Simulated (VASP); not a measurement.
**Cd3Te3H8: single point with PBE**

The system is Cd3Te3H8, a wire with vacuum.

```
Cd Te H
1.0
    16.50000    0.00000    0.00000
     0.00000   16.20000    0.00000
     0.00000    0.00000    5.91244
Cd Te H
3 3 8
Direct
  0.50000 0.45467 0.00000
  0.23768 0.36971 0.50000
  0.76232 0.36971 0.50000
  0.50000 0.55961 0.50000
  0.66182 0.42514 0.00000
  0.33818 0.42514 0.00000
  0.42783 0.63246 0.50000
  0.57217 0.63246 0.50000
  0.27821 0.27375 0.50000
  0.18743 0.46084 0.50000
  0.68045 0.52674 0.00000
  0.72179 0.27375 0.50000
  0.81257 0.46084 0.50000
  0.31955 0.52674 0.00000
```

```yaml
Program: VASP 6.6.1
Task: single point
Functional: PBE
Potentials_or_basis: VASP PAW PBE potentials, release 64 (Cd, Te, H)
Cutoff: 520 eV
k_mesh: 1 × 1 × 7
Occupations: gaussian, width 0.05 eV
Spin: no spin polarisation
```

The largest force is 0.082 eV/Å and the band gap on the k mesh is 2.36 eV (least direct gap 2.63 eV).

Forces on the atoms (eV/Å):
```
Cd   0.000  0.016  0.000
Cd   0.007  0.009  0.000
Cd  -0.007  0.009  0.000
Te   0.000 -0.082  0.000
Te   0.029 -0.067  0.000
Te  -0.029 -0.067  0.000
H   -0.036  0.042  0.000
H    0.036  0.042  0.000
H    0.022 -0.058  0.000
H   -0.029  0.049  0.000
H    0.003  0.058  0.000
H   -0.022 -0.058  0.000
H    0.029  0.049  0.000
H   -0.003  0.058  0.000
```

Levels at points of the mesh, in eV from the valence-band top:
| k point | band 28 | band 29 | band 30 | band 31 | band 32 | band 33 | band 34 | band 35 |
| --- | --- | --- | --- | --- | --- | --- | --- | --- |
| (0.00, 0.00, 0.00) | -0.63 | -0.60 | -0.45 | -0.43 | 2.36 | 2.73 | 3.11 | 3.68 |

Wall time 7.2 min on 1 thread of AMD EPYC 9R45 96-Core Processor (Zen 5), with other jobs on the host, peak memory 1.3 GiB.

Caveat: spin-orbit coupling is left out, which moves the levels of the heavy elements.
